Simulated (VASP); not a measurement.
# ZnGaAsS (an interface model) in VASP: single point with PBE

Aim: the single point of ZnGaAsS (an interface model) with PBE.

Program: VASP 6.6.1. These are calculated values, not measurements. Logs are shortened: lines on timing, memory, paths and dates and some standing lists are left out, and cuts for length are marked.

### 1 The cell of the first run

The cell holds layers of an interface, 8 atoms: a = 3.849 Å, b = 5.444 Å, c = 8.058 Å, α = 90.00°, β = 90.00°, γ = 90.00°.

### 2 Single point, PBE

INCAR

```
SYSTEM = ZnGaAsS
PREC = Accurate
ENCUT = 400
EDIFF = 1E-6
ISMEAR = 0
SIGMA = 0.03
LREAL = .FALSE.
LASPH = .TRUE.
NELM = 120
ALGO = Normal
ISIF = 2
LWAVE = .FALSE.
LCHARG = .FALSE.
GGA = PE
NBANDS = 46
GGA_COMPAT = .FALSE.
```

KPOINTS

```
regular mesh
0
G
  8 6 4
  0 0 0
```

POSCAR

```
ZnGaAsS
1.0
    3.8492408769      0.0000000000      0.0000000000
    0.0000000000      5.4436487200      0.0000000000
    0.0000000000      0.0000000000      8.0584898769
Ga As Zn S
2 2 2 2
Direct
    0.0000000000     -0.0180436810      0.0079376608
    0.5000000000      0.4819563190      0.2570946197
    0.5000000000      0.2465643529     -0.0013113250
    0.0000000000      0.7465643529      0.2663436055
    0.0000000000      1.0101821519      0.5105023055
    0.5000000000      0.5101821519      0.7545299750
    0.5000000000      0.2612971761      0.5123512094
    0.0000000000      0.7612971761      0.7526810711
```

Potentials or basis: VASP PAW PBE potentials, release 64 (Ga_d, As, Zn, S).

Command:

```
cat potpaw_PBE.64/Ga_d/POTCAR potpaw_PBE.64/As/POTCAR potpaw_PBE.64/Zn/POTCAR potpaw_PBE.64/S/POTCAR > POTCAR
mpirun -np 1 vasp_std > vasp.out
```

OUTCAR:

```text
SYSTEM = ZnGaAsS
   PREC = Accurate
   ENCUT = 400
   EDIFF = 1E-6
   ISMEAR = 0
   LREAL = .FALSE.
   LASPH = .TRUE.
   NELM = 120
   ISIF = 2
   GGA = PE

 ion  position               nearest neighbor table
   1  0.000  0.982  0.008-   8 2.38   3 2.41   3 2.41   4 2.45
   2  0.500  0.482  0.257-   7 2.38   4 2.41   4 2.41   3 2.45
   3  0.500  0.247  0.999-   1 2.41   1 2.41   6 2.44   2 2.45
   4  0.000  0.747  0.266-   2 2.41   2 2.41   5 2.44   1 2.45
   5  0.000  0.010  0.511-   7 2.36   7 2.36   8 2.38   4 2.44
   6  0.500  0.510  0.755-   8 2.36   8 2.36   7 2.38   3 2.44
   7  0.500  0.261  0.512-   5 2.36   5 2.36   6 2.38   2 2.38
   8  0.000  0.761  0.753-   6 2.36   6 2.36   5 2.38   1 2.38

  LATTYP: Found a simple orthorhombic cell.
 ALAT       =     3.8492408769
 B/A-ratio  =     1.4142135798
 C/A-ratio  =     2.0935270446

  Lattice vectors:

 A1 = (   3.8492408769,   0.0000000000,   0.0000000000)
 A2 = (   0.0000000000,   5.4436487200,   0.0000000000)
 A3 = (   0.0000000000,   0.0000000000,   8.0584898769)

Analysis of symmetry for initial positions (statically):
=====================================================================
 Subroutine PRICEL returns:
 Original cell was already a primitive cell.

 Routine SETGRP: Setting up the symmetry group for a
 simple orthorhombic supercell.

 Subroutine GETGRP returns: Found  4 space group operations
 (whereof  2 operations were pure point group operations)
 out of a pool of  8 trial point group operations.

The static configuration has the point symmetry C_1h.
 The point group associated with its full space group is C_2v.

Analysis of symmetry for dynamics (positions and initial velocities):
=====================================================================
 Subroutine PRICEL returns:
 Original cell was already a primitive cell.

 Routine SETGRP: Setting up the symmetry group for a
 simple orthorhombic supercell.

 Subroutine GETGRP returns: Found  4 space group operations
 (whereof  2 operations were pure point group operations)
 out of a pool of  8 trial point group operations.

The dynamic configuration has the point symmetry C_1h.
 The point group associated with its full space group is C_2v.

 Subroutine INISYM returns: Found  4 space group operations
 (whereof  2 operations are pure point group operations),
 and found     1 'primitive' translations

----------------------------------------------------------------------------------------

                                     Primitive cell

  volume of cell :     168.8569

  direct lattice vectors                    reciprocal lattice vectors
     3.849240877  0.000000000  0.000000000     0.259791484  0.000000000  0.000000000
     0.000000000  5.443648720  0.000000000     0.000000000  0.183700318  0.000000000
     0.000000000  0.000000000  8.058489877     0.000000000  0.000000000  0.124092729

  length of vectors
     3.849240877  5.443648720  8.058489877     0.259791484  0.183700318  0.124092729

  position of ions in fractional coordinates (direct lattice)
     0.000000000  0.981956319  0.007937661
     0.500000000  0.481956319  0.257094620
     0.500000000  0.246564353  0.998688675
     0.000000000  0.746564353  0.266343605
     0.000000000  0.010182152  0.510502305
     0.500000000  0.510182152  0.754529975
     0.500000000  0.261297176  0.512351209
     0.000000000  0.761297176  0.752681071

  ion indices of the primitive-cell ions
   primitive index   ion index
                 1           1
                 2           2
                 3           3
                 4           4
                 5           5
                 6           6
                 7           7
                 8           8

----------------------------------------------------------------------------------------

 KPOINTS: regular mesh

Automatic generation of k-mesh.
 Grid dimensions read from file:
 generate k-points for:    8    6    4

 Generating k-lattice:

  Cartesian coordinates                     Fractional coordinates (reciprocal lattice)
     0.032473936  0.000000000  0.000000000     0.125000000  0.000000000  0.000000000
     0.000000000  0.030616720  0.000000000     0.000000000  0.166666667  0.000000000
     0.000000000  0.000000000  0.031023182     0.000000000  0.000000000  0.250000000

  Length of vectors
     0.032473936  0.030616720  0.031023182

  Shift w.r.t. Gamma in fractional coordinates (k-lattice)
     0.000000000  0.000000000  0.000000000

 Subroutine IBZKPT returns following result:
 ===========================================

 Found     60 irreducible k-points:

 Following reciprocal coordinates:
            Coordinates               Weight
  0.000000  0.000000  0.000000      1.000000
  0.125000  0.000000  0.000000      2.000000
  0.250000  0.000000  0.000000      2.000000
  0.375000  0.000000  0.000000      2.000000
  0.500000  0.000000  0.000000      1.000000
  0.000000  0.166667  0.000000      2.000000
[... 16 lines left out ...]
  0.250000  0.000000  0.250000      4.000000
  0.375000  0.000000  0.250000      4.000000
 [... further k-points ...]
   k-points           NKPTS =     60   k-points in BZ     NKDIM =     60   number of bands    NBANDS=     46
   number of dos      NEDOS =    301   number of ions     NIONS =      8
   total plane-waves  NPLWV =  54432
   dimension x,y,z NGX =    28 NGY =   36 NGZ =   54
   dimension x,y,z NGXF=    56 NGYF=   72 NGZF=  108
   ions per type =               2   2   2   2
   NGX,Y,Z   is equivalent  to a cutoff of  12.09, 10.99, 11.14 a.u.
   NGXF,Y,Z  is equivalent  to a cutoff of  24.19, 21.99, 22.28 a.u.
 SYSTEM =  ZnGaAsS
   PREC   = accura    normal or accurate (medium, high low for compatibility)
   ISTART =      0    job   : 0-new  1-cont  2-samecut
   ICHARG =      2    charge: 1-file 2-atom 10-const
   ISPIN  =      1    spin polarized calculation?
   LNONCOLLINEAR =      F non collinear calculations
   LSORBIT =      F    spin-orbit coupling
   LASPH  =      T    aspherical Exc in radial PAW
   ENCUT  =  400.0 eV  29.40 Ry    5.42 a.u.   6.28  8.88 13.14*2*pi/ulx,y,z
   NELM   =    120;   NELMIN=  2; NELMDL= -5     # of ELM steps
   EDIFF  = 0.1E-05   stopping-criterion for ELM
   LREAL  =      F    real-space projection
   EDIFFG = 0.1E-04   stopping-criterion for IOM
   NSW    =      0    number of steps for IOM
   IBRION =     -1    ionic relax: 0-MD 1-quasi-New 2-CG
   NFREE  =      0    steps in history (QN), initial steepest desc. (CG)
   ISIF   =      2    stress and relaxation
   ISYM   =      2    0-nonsym 1-usesym 2-fastsym
   POTIM  = 0.5000    time-step for ionic-motion
   TEBEG  =    0.0;   TEEND  =   0.0 temperature during run
   PSTRESS=    0.0 pullay stress
   NELECT =      72.0000    total number of electrons
   NUPDOWN=      -1.0000    fix difference up-down
   EMIN   =  10.00;   EMAX   =-10.00  energy-range for DOS
   EFERMI =   0.00;   METHOD = LEGACY
   ISMEAR =     0;   SIGMA  =   0.03  broadening in eV -4-tet -1-fermi 0-gaus
   EFERMI_NEDOS =   21; number of points for ismear=-14 and -15
   IALGO  =     38    algorithm
   IMIX   =      4    mixing-type and parameters
     AMIX     =   0.40;   BMIX     =  1.00
     AMIX_MAG =   1.60;   BMIX_MAG =  1.00
  volume/ion in A,a.u.               =      21.11       142.44
  Fermi-wavevector in a.u.,A,eV,Ry     =   1.232195  2.328511 20.657781  1.518304
  Thomas-Fermi vector in A             =   2.366975
   LORBIT       =      0    0 simple, 1 ext, 2 COOP (PROOUT), +10 PAW based schemes
   GGA     = PE    functional components
   LHFCALC =     F    Hartree Fock is set to
   AEXX    =    0.0000 exact exchange contribution
   IVDW    =     0    specifies the selected vdW correction
   LEPSILON=     F    determine dielectric tensor
   LRPA    =     F    only Hartree local field effects (RPA)
 non-spin polarized calculation
 Gauss-broadening in eV      SIGMA  =   0.03
  energy-cutoff  :      400.00
  volume of cell :      168.86
 maximum number of plane-waves:      3096
 NGX is ok and might be reduce to    28
   NGX = 13   NGY = 17   NGZ = 27

 number of electron      71.9999987 magnetization

 Free energy of the ion-electron system (eV)
  ---------------------------------------------------
  ext. energy  EPLUGINS =         0.00000000
  ---------------------------------------------------
  free energy    TOTEN  =       -29.83740207 eV

  energy without entropy =      -29.83740207  energy(sigma->0) =      -29.83740207

 E-fermi :   3.7438     XC(G=0):  -9.6278

 val. band max:        3.5985005579   @ k =   0.0000   0.0000   0.5000
 cond. band min:       4.3797405669   @ k =   0.0000   0.0000   0.0000
 fundamental gap:      0.7812400090
 Fermi energy:         3.7438036213

 k-point     1 :       0.0000    0.0000    0.0000
  band No.  band energies     occupation
      1     -11.3613      2.00000
      2     -11.3442      2.00000
      3     -11.2886      2.00000
      4     -11.2245      2.00000
      5     -11.2020      2.00000
      6     -11.1970      2.00000
[... 38 lines left out ...]
     45       9.3436      0.00000
     46       9.3781      0.00000

 k-point     2 :       0.1250    0.0000    0.0000
  band No.  band energies     occupation
      1     -11.3561      2.00000
      2     -11.3396      2.00000
      3     -11.2923      2.00000
      4     -11.2362      2.00000
      5     -11.2036      2.00000
      6     -11.1954      2.00000
[... 38 lines left out ...]
     45       8.4487      0.00000
     46       8.5976      0.00000

 k-point     3 :       0.2500    0.0000    0.0000
  band No.  band energies     occupation
      1     -11.3445      2.00000
      2     -11.3283      2.00000
      3     -11.3028      2.00000
      4     -11.2613      2.00000
      5     -11.2043      2.00000
      6     -11.1934      2.00000
[... 1018 lines left out ...]
     45       9.4379      0.00000
     46       9.5909      0.00000

 k-point    24 :       0.3750    0.0000    0.2500
  band No.  band energies     occupation
      1     -11.3327      2.00000
      2     -11.3191      2.00000
      3     -11.3151      2.00000
      4     -11.2819      2.00000
      5     -11.2017      2.00000
      6     -11.1942      2.00000
[... 38 lines left out ...]
     45       9.0518      0.00000
     46       9.2872      0.00000

 [... further k-points ...]

------------------------ aborting loop because EDIFF is reached ----------------------------------------

  FORCE on cell =-STRESS in cart. coord.  units (eV):
  Direction    XX          YY          ZZ          XY          YZ          ZX
  --------------------------------------------------------------------------------------
  -------------------------------------------------------------------------------------
  Total        5.2428925      3.4431736     -0.0323968      0.0000000      0.0000000      0.0000000
  in kB       49.7465182     32.6701143     -0.3073931      0.0000000      0.0000000      0.0000000
  external PRESSURE =      27.3697464 kB  Pullay stress =       0.0000000 kB

 VOLUME and BASIS-vectors are now :
 -----------------------------------------------------------------------------
  energy-cutoff  :      400.00
  volume of cell :      168.86
      direct lattice vectors                 reciprocal lattice vectors
     3.849240877  0.000000000  0.000000000     0.259791484  0.000000000  0.000000000
     0.000000000  5.443648720  0.000000000     0.000000000  0.183700318  0.000000000
     0.000000000  0.000000000  8.058489877     0.000000000  0.000000000  0.124092729

 POSITION                                       TOTAL-FORCE (eV/Angst)
 -----------------------------------------------------------------------------------
      0.00000      5.34543      0.06397         0.000000     -0.000569     -0.002595
      1.92462      2.62360      2.07179         0.000000     -0.000569      0.002595
      1.92462      1.34221      8.04792         0.000000     -0.005988      0.003561
      0.00000      4.06403      2.14633         0.000000     -0.005988     -0.003561
      0.00000      0.05543      4.11388         0.000000      0.000493      0.003915
      1.92462      2.77725      6.08037         0.000000      0.000493     -0.003915
      1.92462      1.42241      4.12878         0.000000      0.006065     -0.003242
      0.00000      4.14423      6.06547         0.000000      0.006065      0.003242
 -----------------------------------------------------------------------------------
    total drift:                                0.000000     -0.002298     -0.000239

  FREE ENERGIE OF THE ION-ELECTRON SYSTEM (eV)
  ---------------------------------------------------
  free  energy   TOTEN  =       -29.8374020730 eV

  energy  without entropy=      -29.8374020730  energy(sigma->0) =      -29.83740207
```

Wall time 4.9 min (1 thread of Intel Xeon 6975P-C (Granite Rapids), shared host); peak memory 0.41 GiB.

What came out:

- Free energy: -29.8374 eV
- Pressure: 2.7 GPa
- Largest force: 0.007 eV/Å
- Band gap on the k mesh: 0.78 eV (least direct gap 0.79 eV)

Forces in eV/Å, atoms in the order of the input:
```
Ga   0.000 -0.001 -0.003
Ga   0.000 -0.001  0.003
As   0.000 -0.006  0.004
As   0.000 -0.006 -0.004
Zn   0.000  0.000  0.004
Zn   0.000  0.000 -0.004
S    0.000  0.006 -0.003
S    0.000  0.006  0.003
```

Stress tensor (GPa, compression positive):
```
 4.97  0.00  0.00
 0.00  3.27  0.00
 0.00  0.00 -0.03
```

Levels at points of the mesh, in eV from the valence-band top:
| k point | band 34 | band 35 | band 36 | band 37 | band 38 | band 39 |
| --- | --- | --- | --- | --- | --- | --- |
| (0.00, 0.00, 0.00) | -0.74 | -0.57 | -0.01 | 0.78 | 1.46 | 2.35 |
| (0.50, 0.00, 0.00) | -2.70 | -1.53 | -1.53 | 1.84 | 1.84 | 2.13 |
| (0.00, 0.50, 0.00) | -1.12 | -0.93 | -0.93 | 1.61 | 1.61 | 2.61 |
| (0.50, 0.50, 0.00) | -1.68 | -1.47 | -1.47 | 1.31 | 1.31 | 4.64 |
| (0.00, 0.00, 0.50) | -1.35 | -1.06 | 0.00 | 2.57 | 2.63 | 2.82 |
| (0.50, 0.00, 0.50) | -2.66 | -2.18 | -2.18 | 2.67 | 2.67 | 2.99 |
| (0.00, 0.50, 0.50) | -1.35 | -0.97 | -0.97 | 2.36 | 2.36 | 3.01 |
| (0.50, 0.50, 0.50) | -2.50 | -1.89 | -1.89 | 2.94 | 2.94 | 3.82 |
